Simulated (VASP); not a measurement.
## HgH: single point with PBE

Crystal: HgH.

```
Hg H
1.0
     3.09652    0.00000    0.00000
     0.00000    3.09652    0.00000
     0.00000    0.00000    3.82626
Hg H
1 1
Direct
  0.00000 0.00000 0.00000
  0.50000 0.50000 0.50000
```

The cell was generated, and may not be a known phase.

```yaml
Program: VASP 6.6.1
Task: single point
Functional: PBE
Potentials_or_basis: VASP PAW PBE potentials, release 64 (Hg, H)
Cutoff: 500 eV
k_mesh: 6 × 6 × 4
Occupations: gaussian, width 0.1 eV
Spin: no spin polarisation
```

```yaml
Pressure: -5.0 GPa
Band_gap_on_the_k_mesh: zero (an odd number of electrons rules out a gap without spin polarisation)
```

Stress tensor (GPa, compression positive):
```
-4.62  0.00  0.00
 0.00 -4.62  0.00
 0.00  0.00 -5.80
```

Levels at points of the mesh, in eV from the Fermi level:
| k point | band 3 | band 4 | band 5 | band 6 | band 7 | band 8 | band 9 | band 10 | band 11 | band 12 |
| --- | --- | --- | --- | --- | --- | --- | --- | --- | --- | --- |
| (0.00, 0.00, 0.00) | -6.28 | -5.39 | -5.39 | -5.22 | 2.05 | 5.05 | 10.41 | 10.41 | 12.17 | 14.91 |
| (0.50, 0.00, 0.00) | -5.74 | -5.74 | -5.32 | -2.88 | -1.87 | 4.98 | 8.69 | 11.88 | 12.26 | 13.94 |
| (0.50, 0.50, 0.00) | -5.94 | -5.65 | -4.73 | 0.16 | 1.53 | 2.61 | 2.61 | 12.44 | 12.69 | 13.13 |
| (0.00, 0.00, 0.50) | -5.48 | -5.48 | -5.21 | -4.07 | -3.63 | 7.64 | 12.37 | 12.37 | 14.58 | 15.66 |
| (0.50, 0.00, 0.50) | -5.73 | -5.40 | -5.17 | -0.55 | -0.37 | 0.97 | 2.34 | 15.08 | 16.26 | 16.53 |
| (0.50, 0.50, 0.50) | -6.15 | -5.20 | -4.72 | -0.11 | 2.92 | 4.16 | 4.16 | 5.94 | 8.99 | 8.99 |

Wall time 13 s on 1 thread of Intel(R) Xeon(R) Processor (Emerald Rapids), with other jobs on the host, peak memory 0.15 GiB.

Caveat: the k points lie up to 0.41 Å⁻¹ apart, too coarse for converged energies and pressures of a metal; spin-orbit coupling is left out, which moves the levels of the heavy elements; an odd number of electrons without spin polarisation forces a metal; a magnetic or distorted state may lie lower.
